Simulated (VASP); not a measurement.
# Zr2N (P4_2/mnm) in VASP: a series of runs

Zr2N is run at these levels: PBEsol; tasks: relaxation of shape and atoms at fixed volume.

Program: VASP 6.6.1. These are calculated values, not measurements. Logs are shortened: lines on timing, memory, paths and dates and some standing lists are left out, and cuts for length are marked.

## (1) The cell of the first run

Symmetry: P4_2/mnm, No. 136, tetragonal system. Conventional cell: a = 5.479 Å, b = 5.479 Å, c = 3.332 Å, α = 90.00°, β = 90.00°, γ = 90.00°. Within 3.0 Å of Zr (site symmetry m2m) lie 3 N at 2.29 to 2.30 Å. Within 3.0 Å of N (site symmetry mmm) lie 6 Zr at 2.29 to 2.30 Å.

## (2) Relaxation of shape and atoms at fixed volume, PBEsol (16.67 Å³/atom)

File INCAR:

```
PREC     = Accurate       # precision mode
ENCUT    = 600            # plane-wave cutoff, eV
EDIFF    = 1E-6           # SCF threshold, eV
ISMEAR   = 0              # smearing method
SIGMA    = 0.1            # smearing width, eV
LREAL    = F              # projectors in reciprocal space
LASPH    = T              # aspherical terms in the spheres
NELM     = 60             # most SCF steps
ALGO     = Normal         # electronic algorithm
ISIF     = 4              # what is computed and relaxed
LWAVE    = F              # write WAVECAR
LCHARG   = F              # write CHGCAR
GGA      = PS             # functional
IBRION   = 2              # ionic algorithm
NSW      = 50             # ionic steps
EDIFFG   = -0.01          # ionic threshold
```

File KPOINTS:

```
regular mesh
0
Gamma
  8 8 10
```

File POSCAR:

```
Zr2N
1.0
    5.4789587495      0.0000000000      0.0000000000
    0.0000000000      5.4789587495      0.0000000000
    0.0000000000      0.0000000000      3.3324393300
Zr N
4 2
Direct
    0.2969894456      0.2969894456      0.0000000000
    0.7030105544      0.7030105544      0.0000000000
    0.7969894456      0.2030105544      0.5000000000
    0.2030105544      0.7969894456      0.5000000000
    0.0000000000      0.0000000000      0.0000000000
    0.5000000000      0.5000000000      0.5000000000
```

Potentials or basis: VASP PAW PBE potentials, release 64 (Zr_sv, N).

Command:

```console
> cat potpaw_PBE.64/Zr_sv/POTCAR potpaw_PBE.64/N/POTCAR > POTCAR
> mpirun -np 1 vasp_std > vasp.out
```

OUTCAR:

```text
PREC = Accurate
   ENCUT = 600
   EDIFF = 1E-6
   ISMEAR = 0
   LREAL = F
   LASPH = T
   NELM = 60
   ISIF = 4
   GGA = PS
   IBRION = 2
   NSW = 50
   EDIFFG = -0.01

 ion  position               nearest neighbor table
   1  0.297  0.297  0.000-   6 2.29   6 2.29   5 2.30   2 3.15   4 3.25   3 3.25   4 3.25   3 3.25
                             4 3.25   4 3.25   3 3.25   3 3.25
   2  0.703  0.703  0.000-   6 2.29   6 2.29   5 2.30   1 3.15   4 3.25   3 3.25   4 3.25   3 3.25
                             3 3.25   3 3.25   4 3.25   4 3.25
   3  0.797  0.203  0.500-   5 2.29   5 2.29   6 2.30   4 3.15   1 3.25   1 3.25   2 3.25   2 3.25
                             2 3.25   2 3.25   1 3.25   1 3.25
   4  0.203  0.797  0.500-   5 2.29   5 2.29   6 2.30   3 3.15   1 3.25   1 3.25   2 3.25   2 3.25
                             1 3.25   1 3.25   2 3.25   2 3.25
   5  0.000  0.000  0.000-   3 2.29   4 2.29   3 2.29   4 2.29   1 2.30   2 2.30
   6  0.500  0.500  0.500-   1 2.29   2 2.29   1 2.29   2 2.29   3 2.30   4 2.30

  LATTYP: Found a simple tetragonal cell.
 ALAT       =     5.4789587495
 C/A-ratio  =     0.6082249351

  Lattice vectors:

 A1 = (   5.4789587495,   0.0000000000,   0.0000000000)
 A2 = (   0.0000000000,   5.4789587495,   0.0000000000)
 A3 = (   0.0000000000,   0.0000000000,   3.3324393300)

Analysis of symmetry for initial positions (statically):
=====================================================================
 Subroutine PRICEL returns:
 Original cell was already a primitive cell.

 Routine SETGRP: Setting up the symmetry group for a
 simple tetragonal supercell.

 Subroutine GETGRP returns: Found 16 space group operations
 (whereof  8 operations were pure point group operations)
 out of a pool of 16 trial point group operations.

The static configuration has the point symmetry D_2h.
 The point group associated with its full space group is D_4h.

Analysis of symmetry for dynamics (positions and initial velocities):
=====================================================================
 Subroutine PRICEL returns:
 Original cell was already a primitive cell.

 Routine SETGRP: Setting up the symmetry group for a
 simple tetragonal supercell.

 Subroutine GETGRP returns: Found 16 space group operations
 (whereof  8 operations were pure point group operations)
 out of a pool of 16 trial point group operations.

The dynamic configuration has the point symmetry D_2h.
 The point group associated with its full space group is D_4h.
[... 115 lines left out ...]
   POTIM  = 0.5000    time-step for ionic-motion
   TEBEG  =    0.0;   TEEND  =   0.0 temperature during run
   PSTRESS=    0.0 pullay stress
   NELECT =      58.0000    total number of electrons
   NUPDOWN=      -1.0000    fix difference up-down
   EMIN   =  10.00;   EMAX   =-10.00  energy-range for DOS
   EFERMI =   0.00;   METHOD = LEGACY
   ISMEAR =     0;   SIGMA  =   0.10  broadening in eV -4-tet -1-fermi 0-gaus
   EFERMI_NEDOS =   21; number of points for ismear=-14 and -15
   IALGO  =     38    algorithm
   IMIX   =      4    mixing-type and parameters
     AMIX     =   0.40;   BMIX     =  1.00
     AMIX_MAG =   1.60;   BMIX_MAG =  1.00
  volume/ion in A,a.u.               =      16.67       112.51
  Fermi-wavevector in a.u.,A,eV,Ry     =   1.365101  2.579666 25.354460  1.863500
  Thomas-Fermi vector in A             =   2.491359
   LORBIT       =      0    0 simple, 1 ext, 2 COOP (PROOUT), +10 PAW based schemes
   GGA     = PS    functional components
   LHFCALC =     F    Hartree Fock is set to
   AEXX    =    0.0000 exact exchange contribution
   IVDW    =     0    specifies the selected vdW correction
   LEPSILON=     F    determine dielectric tensor
   LRPA    =     F    only Hartree local field effects (RPA)
 conjugate gradient relaxation of ions
 non-spin polarized calculation
 Gauss-broadening in eV      SIGMA  =   0.10
  energy-cutoff  :      600.00
  volume of cell :      100.04
 maximum number of plane-waves:      3376
 NGX is ok and might be reduce to    48

--------------------------------------- Ionic step        1  -------------------------------------------

 number of electron      58.0000002 magnetization

 Free energy of the ion-electron system (eV)
  ---------------------------------------------------
  ext. energy  EPLUGINS =         0.00000000
  ---------------------------------------------------
  free energy    TOTEN  =       -61.65319875 eV

  energy without entropy =      -61.64040077  energy(sigma->0) =      -61.64679976

------------------------ aborting loop because EDIFF is reached ----------------------------------------

  FORCE on cell =-STRESS in cart. coord.  units (eV):
  Direction    XX          YY          ZZ          XY          YZ          ZX
  --------------------------------------------------------------------------------------
  -------------------------------------------------------------------------------------
  Total       -5.9594662     -5.9594662     -6.1697480      0.0000000      0.0000000      0.0000000
  in kB      -95.4464173    -95.4464173    -98.8142770      0.0000000      0.0000000      0.0000000
  external PRESSURE =     -96.5690372 kB  Pullay stress =       0.0000000 kB
[... 107 lines left out ...]
--------------------------------------- Ionic step        4  -------------------------------------------

 number of electron      58.0000002 magnetization

 Free energy of the ion-electron system (eV)
  ---------------------------------------------------
  ext. energy  EPLUGINS =         0.00000000
  ---------------------------------------------------
  free energy    TOTEN  =       -61.65409003 eV

  energy without entropy =      -61.64162748  energy(sigma->0) =      -61.64785875

 E-fermi :   9.1887     XC(G=0): -11.6774

 val. band max:        9.1830949059   @ k =   0.1250   0.0000   0.0000
 cond. band min:       9.1919745054   @ k =   0.2500   0.2500   0.3000
 fundamental gap:      0.0088795995
 Fermi energy:         9.1886746531

 k-point     1 :       0.0000    0.0000    0.0000
  band No.  band energies     occupation
      1     -39.4952      2.00000
      2     -39.3724      2.00000
      3     -39.3724      2.00000
      4     -39.3256      2.00000
      5     -18.3226      2.00000
      6     -17.7987      2.00000
[... 877 lines left out ...]
     33      11.1106      0.00000
     34      11.1106      0.00000

 [... further k-points ...]

------------------------ aborting loop because EDIFF is reached ----------------------------------------

  FORCE on cell =-STRESS in cart. coord.  units (eV):
  Direction    XX          YY          ZZ          XY          YZ          ZX
  --------------------------------------------------------------------------------------
  -------------------------------------------------------------------------------------
  Total       -5.9306594     -5.9306594     -5.9700797      0.0000000      0.0000000      0.0000000
  in kB      -94.9850495    -94.9850495    -95.6164017      0.0000000      0.0000000      0.0000000
  external PRESSURE =     -95.1955003 kB  Pullay stress =       0.0000000 kB
[... 21 lines left out ...]
  FREE ENERGIE OF THE ION-ELECTRON SYSTEM (eV)
  ---------------------------------------------------
  free  energy   TOTEN  =       -61.6540900295 eV

  energy  without entropy=      -61.6416274805  energy(sigma->0) =      -61.64785875

 reached required accuracy - stopping structural energy minimisation
```

OSZICAR:

```text
N       E                     dE             d eps       ncg     rms          rms(c)
DAV:   1     0.636158636897E+03    0.63616E+03   -0.34053E+04  6120   0.191E+03
DAV:   2    -0.630787181499E+01   -0.64247E+03   -0.63321E+03  6902   0.518E+02
[... 25 lines left out ...]
   3 F= -.61654024E+02 E0= -.61647804E+02  d E =-.825387E-03
       N       E                     dE             d eps       ncg     rms          rms(c)
DAV:   1    -0.616541996880E+02   -0.17552E-03   -0.43923E-02  6200   0.151E+00    0.810E-02
DAV:   2    -0.616541418997E+02    0.57788E-04   -0.12220E-03  7832   0.222E-01    0.437E-02
DAV:   3    -0.616540899222E+02    0.51978E-04   -0.14500E-04  8290   0.737E-02    0.807E-03
DAV:   4    -0.616540900295E+02   -0.10732E-06   -0.74787E-06  6958   0.151E-02
   4 F= -.61654090E+02 E0= -.61647859E+02  d E =-.658945E-04
```

Wall time 11 min (1 thread of Intel Xeon Platinum 8488C (Sapphire Rapids), shared host); peak memory 0.45 GiB.

What came out:

```yaml
Free_energy: -61.6541 eV
Energy_gained_by_relaxing: 0.1 meV/atom
Ionic_steps: 4
Pressure_after_relaxing: -9.5 GPa
Largest_force_after_relaxing: 0.006 eV/Å
Band_gap_on_the_k_mesh: zero (bands 29 and 30 overlap by 2.44 eV)
```

Forces in eV/Å, atoms in the order of the input:
```
Zr  -0.004 -0.004  0.000
Zr   0.004  0.004  0.000
Zr  -0.004  0.004  0.000
Zr   0.004 -0.004  0.000
N    0.000  0.000  0.000
N    0.000  0.000  0.000
```

Step by step:
```csv
step,energy change (eV),largest force (eV/Å),pressure (GPa),volume (Å³)
1,0.0000,0.0608,-9.66,100.04
2,-0.0007,0.0353,-9.58,100.04
3,-0.0008,0.0124,-9.53,100.04
4,-0.0009,0.0056,-9.52,100.04
```

Final structure:
```cif
data_structure
_symmetry_space_group_name_H-M 'P 1'
_symmetry_Int_Tables_number 1
_cell_length_a 5.4828
_cell_length_b 5.4828
_cell_length_c 3.3277
_cell_angle_alpha 90.000
_cell_angle_beta 90.000
_cell_angle_gamma 90.000
_cell_volume 100.04
loop_
_atom_site_label
_atom_site_type_symbol
_atom_site_fract_x
_atom_site_fract_y
_atom_site_fract_z
_atom_site_occupancy
Zr1 Zr 0.29785 0.29785 0.00000 1
Zr2 Zr 0.70215 0.70215 0.00000 1
Zr3 Zr 0.79785 0.20215 0.50000 1
Zr4 Zr 0.20215 0.79785 0.50000 1
N1 N 0.00000 0.00000 0.00000 1
N2 N 0.50000 0.50000 0.50000 1
```

Caveat: the PAW data sets were made with another functional, which shifts forces and pressure a little.

## (3) Relaxation of shape and atoms at fixed volume, PBEsol (17.30 Å³/atom)

This run uses another cell than the first one, of 17.30 Å³/atom.

File INCAR:

```
SYSTEM = Zr2N
PREC     = Accurate       ! precision mode
ENCUT    = 600            ! plane-wave cutoff, eV
EDIFF    = 1E-6           ! SCF threshold, eV
ISMEAR   = 0              ! smearing method
SIGMA    = 0.1            ! smearing width, eV
LREAL    = .FALSE.        ! projectors in reciprocal space
LASPH    = .TRUE.         ! aspherical terms in the spheres
NELM     = 80             ! most SCF steps
ALGO     = Normal         ! electronic algorithm
ISIF     = 4              ! what is computed and relaxed
LWAVE    = .FALSE.        ! write WAVECAR
LCHARG   = .FALSE.        ! write CHGCAR
GGA      = PS             ! functional
IBRION   = 2              ! ionic algorithm
NSW      = 50             ! ionic steps
EDIFFG   = -0.01          ! ionic threshold
```

File KPOINTS:

```
Automatic mesh
0
G
  8 8 10
  0 0 0
```

File POSCAR:

```
Zr2N
1.0
    5.5515834337      0.0000000000      0.0000000000
    0.0000000000      5.5515834337      0.0000000000
    0.0000000000      0.0000000000      3.3683048486
Zr N
4 2
Direct
    0.2978651586      0.2978651586      0.0000000000
    0.7021348414      0.7021348414      0.0000000000
    0.7978651586      0.2021348414      0.5000000000
    0.2021348414      0.7978651586      0.5000000000
    0.0000000000      0.0000000000      0.0000000000
    0.5000000000      0.5000000000      0.5000000000
```

Potentials or basis: VASP PAW PBE potentials, release 64 (Zr_sv, N).

Command:

```console
> cat potpaw_PBE.64/Zr_sv/POTCAR potpaw_PBE.64/N/POTCAR > POTCAR
> mpirun -np 1 vasp_std > vasp.out
```

Wall time 13 min (1 thread of Intel Xeon Platinum 8488C (Sapphire Rapids), shared host); peak memory 0.45 GiB.

It converged, with:

| Item | Value |
| --- | --- |
| Free energy | -61.3732 eV |
| Energy gained by relaxing | 0.4 meV/atom |
| Ionic steps | 5 |
| Pressure after relaxing | -14.4 GPa |
| Largest force after relaxing | 0.007 eV/Å |
| Band gap on the k mesh | zero (bands 29 and 30 overlap by 2.34 eV) |

Forces in eV/Å, atoms in the order of the input:
```
Zr  -0.005 -0.005  0.000
Zr   0.005  0.005  0.000
Zr  -0.005  0.005  0.000
Zr   0.005 -0.005  0.000
N    0.000  0.000  0.000
N    0.000  0.000  0.000
```

Stress tensor (GPa, compression positive):
```
-14.39   0.00   0.00
  0.00 -14.39   0.00
  0.00   0.00 -14.50
```

Step by step:
```
step  energy change (eV)  largest force (eV/Å)  pressure (GPa)  volume (Å³)
   1              0.0000                0.0847          -14.66       103.81
   2             -0.0015                0.0576          -14.56       103.81
   3             -0.0021                0.0195          -14.44       103.81
   4             -0.0021                0.0225          -14.45       103.81
   5             -0.0022                0.0073          -14.43       103.81
```

Final structure:
```yaml
crystal:
  lattice:
    - [5.55849, 0.00000, 0.00000]
    - [0.00000, 5.55849, 0.00000]
    - [0.00000, 0.00000, 3.35994]
  atoms:
    - { symbol: Zr, position: [0.29929, 0.29929, 0.00000] }
    - { symbol: Zr, position: [0.70071, 0.70071, 0.00000] }
    - { symbol: Zr, position: [0.79929, 0.20071, 0.50000] }
    - { symbol: Zr, position: [0.20071, 0.79929, 0.50000] }
    - { symbol: N, position: [0.00000, 0.00000, 0.00000] }
    - { symbol: N, position: [0.50000, 0.50000, 0.50000] }
```

Levels at points of the mesh, in eV from the Fermi level:
| k point | band 26 | band 27 | band 28 | band 29 | band 30 | band 31 | band 32 | band 33 |
| --- | --- | --- | --- | --- | --- | --- | --- | --- |
| (0.00, 0.00, 0.00) | -1.76 | 0.11 | 0.62 | 0.84 | 0.95 | 0.95 | 1.02 | 1.36 |
| (0.50, 0.00, 0.00) | -1.87 | -0.87 | -0.87 | 1.31 | 1.31 | 1.47 | 1.47 | 1.55 |
| (0.50, 0.50, 0.00) | -1.38 | -0.99 | -0.99 | 1.02 | 1.02 | 1.28 | 1.28 | 1.50 |
| (0.00, 0.00, 0.50) | -1.10 | -1.09 | -1.09 | -1.04 | -1.04 | 1.85 | 1.85 | 2.91 |
| (0.50, 0.00, 0.50) | -1.60 | -0.87 | -0.87 | -0.70 | -0.70 | 1.43 | 1.43 | 3.10 |
| (0.50, 0.50, 0.50) | -1.26 | -0.74 | -0.74 | -0.38 | -0.38 | 0.92 | 0.92 | 2.33 |

Caveat: the PAW data sets were made with another functional, which shifts forces and pressure a little.

The gap in the log of VASP goes by the Fermi energy; the results here count the filled bands.